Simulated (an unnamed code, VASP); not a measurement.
One calculation of SnTe, two programs

Contents of INCAR:

```
SYSTEM = SnTe
ALGO     = Normal         ! electronic algorithm
EDIFF    = 1E-7           ! SCF threshold, eV
ENCUT    = 520            ! plane-wave cutoff, eV
GGA      = PE             ! functional
ISIF     = 2              ! what is computed and relaxed
ISMEAR   = 0              ! smearing method
LASPH    = .TRUE.         ! aspherical terms in the spheres
LCHARG   = .FALSE.        ! write CHGCAR
LREAL    = .FALSE.        ! projectors in reciprocal space
LWAVE    = .FALSE.        ! write WAVECAR
NBANDS   = 17             ! bands
NELM     = 60             ! most SCF steps
PREC     = Accurate       ! precision mode
SIGMA    = 0.03           ! smearing width, eV
```

File KPOINTS:

```
k-points
0
G
  10 10 10
  0 0 0
```

The input POSCAR:

```
SnTe
1.0
    0.0000000000      3.1260158730      3.1260158730
    3.1260158730      0.0000000000      3.1260158730
    3.1260158730      3.1260158730      0.0000000000
Sn Te
1 1
Direct
    0.0028694672     -0.0028694672     -0.0028694672
    0.4973304510      0.5026695490      0.5026695490
```

Input for the unnamed code:

```yaml
crystal:
  lattice:
    - [0.0, 3.126015873, 3.126015873]
    - [3.126015873, 0.0, 3.126015873]
    - [3.126015873, 3.126015873, 0.0]
  atoms:
    - { symbol: Sn, position: [0.0028694672, -0.0028694672, -0.0028694672] }
    - { symbol: Te, position: [0.497330451, 0.502669549, 0.502669549] }
basis:
  ecutwfc: 420
kpoints:
  mp_grid: { grid: [10, 10, 10] }
hamiltonian:
  xc: pbe
scf:
  occupations: { method: gaussian, width: 0.03 }
output:
  forces: true
  stress: true
  eigenvalues: true
```

Change from the starting cell: mode 1 frozen in at -0.018 Å, equal normal strain along x, y and z -0.0250.

Alike in both runs: task single point; functional PBE; k mesh 10 × 10 × 10; occupations gaussian, width 0.03 eV; no spin polarisation.

```csv
,VASP,unnamed code
version,VASP 6.6.1,unnamed code
potentials or method,"VASP PAW PBE potentials, release 64 (Sn_d, Te)","scalar-relativistic, plane waves, PAW"
plane-wave cutoff (eV),520,420
valence electrons in the cell,20,30
```

|  | VASP | unnamed code | unnamed code less VASP |
| --- | --- | --- | --- |
| gap on the k mesh at the Fermi level (eV) | 0.19 | 0.19 | -0.001 |
| least direct gap on the mesh (eV) | 0.19 | 0.19 | -0.001 |
| pressure (GPa) | 3.5 | 3.6 | +0.02 |
| rms of the force components (eV/Å) | 0.010 | 0.009 | -0.0007 |

Atom by atom the forces differ by 0.001 eV/Å (rms over components). VASP's potentials hold 20 valence electrons a cell and the unnamed code's 30, so a difference there can come from the potentials and not from the codes.

Spin-orbit coupling is off throughout.

Run times:

- unnamed code: 11 s of wall time on 1 thread of an Arm Neoverse V1, started by `dft run input.yaml --threads 1 --pin off --max-ram 2048MiB --backend cpu --events-out ev --progress --plain --runs-dir out`.

Each run was timed once on a shared host, so it is rough. A run may also have computed things that aren't shown. The unnamed code was a development build.
